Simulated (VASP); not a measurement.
Runs of VASP 6.6.1 on MgSe. The structure is cubic, space group Fm-3m (No. 225). The conventional cell has a = 5.473 Å, b = 5.473 Å, c = 5.473 Å, α = 90.00°, β = 90.00°, γ = 90.00°. Mg (site symmetry m-3m) has 6 Se at 2.74 Å within 3.6 Å. Se (site symmetry m-3m) has 6 Mg at 2.74 Å within 3.6 Å. 

```tsv
level	k mesh	cutoff (eV)	smearing	grid for exact exchange (PRECFOCK)	share of exact exchange	screening parameter	gap on the mesh (eV)	pressure (GPa)
PBE	6 × 6 × 6	600	methfessel-paxton 0.2 eV	-	-	-	1.78	1.1
PBE	6 × 6 × 6	600	gaussian 0.2 eV	-	-	-	1.78	1.1
PBE	3 × 3 × 3	600	gaussian 0.01 eV	-	-	-	2.47	2.7
PBE-based screened hybrid with 50 % exact exchange	4 × 4 × 4	520	gaussian 0.01 eV	Normal	0.5	0.5 1/Å	2.57	(b)
PBE-based screened hybrid with 35 % exact exchange	4 × 4 × 4	520	gaussian 0.01 eV	Normal	0.35	0.5 1/Å	(a)	-0.1
```

Alike in all rows: task single point; potentials or basis VASP PAW PBE potentials, release 64 (Mg, Se); no spin polarisation; cell as given.

**Question.** Fill in the values left out.

**Answer.** (a) 2.32; (b) -0.8.

Caveats: some runs use coarse meshes; the PAW data sets were made with another functional, which shifts forces and pressure a little (at least some runs); an odd mesh through Γ misses points on the zone boundary, where band edges can lie (at least some runs).

A k mesh can miss the band edges, and the runs leave out spin-orbit coupling on Se.

Cost: 5 timed runs behind this (inputs of 2 atoms) took 5.6 s to 2.1 min of wall time each (median 8.3 s), on one MPI rank of Intel Xeon Platinum 8259CL (Skylake/Cascade Lake). Launch command: `mpirun -np 1 vasp_std > vasp.out`. The hosts were shared, so the times are rough.
